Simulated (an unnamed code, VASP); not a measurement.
**Two plane-wave programs on Ti2As2Se**

```
Ti As Se
1.0
     7.15871    0.00000    0.00000
     0.00000    7.15871    0.00000
     0.00000    0.00000    3.38253
Ti As Se
4 4 2
Direct
  0.15661 0.65661 0.00000
  0.65661 0.84339 0.00000
  0.84339 0.34339 0.00000
  0.34339 0.15661 0.00000
  0.36506 0.86506 0.50000
  0.86506 0.63494 0.50000
  0.13494 0.36506 0.50000
  0.63494 0.13494 0.50000
  0.50000 0.50000 0.00000
  0.00000 0.00000 0.00000
```

Change from the starting cell: species swapped into the Ce2MgCu2 type (P4/mbm, No. 127).

Alike in both runs: functional PBE; k mesh 2 × 2 × 3; occupations gaussian, width 0.15 eV; collinear spin.

The unnamed code relaxed the structure, and its values are those at the end. VASP's run is a single point on that final structure, the one shown.

|  | VASP | unnamed code |
| --- | --- | --- |
| version | VASP 6.6.1 | unnamed code |
| potentials or method | VASP PAW PBE potentials, release 64 (Ti_sv, As, Se) | scalar-relativistic, plane waves, PAW |
| plane-wave cutoff (eV) | 520 | 420 |
| valence electrons in the cell | 80 | 140 |

VASP gave:

- gap on the k mesh at the Fermi level (eV): none
- pressure (GPa): 0.1
- rms of the force components (eV/Å): 0.011
- net moment per atom (μB): 0.00

Q: Which values does the unnamed code return?

A: gap on the k mesh at the Fermi level (eV): none; pressure (GPa): -0.1; rms of the force components (eV/Å): 0.006; net moment per atom (μB): 0.00.

A gap of «none» marks a metal or a gap that the smearing closes. VASP's potentials hold 80 valence electrons a cell and the unnamed code's 140, so a difference there can come from the potentials and not from the codes. The unnamed code's warnings: seeded moment not kept.

The k mesh is coarse, so the values compare programs but aren't converged.

Run times:

|  | unnamed code | VASP |
| --- | --- | --- |
| wall time | 195 s | not given |
| run on | 1 thread | 1 core |
| processor | Arm Neoverse V1 | Intel Xeon Platinum 8488C (Sapphire Rapids) |
| launch command | `dft run input.yaml --threads 1 --pin off --max-ram 2560MiB --backend cpu --events-out ev --progress --plain --runs-dir out` | `mpirun -np 1 vasp_std > vasp.out` |

Each time is that of a single run on a host shared with other jobs, which can slow it. The unnamed code's time covers its whole relaxation, of 6 steps. The unnamed code was a development build. These times show the scale of the cost.
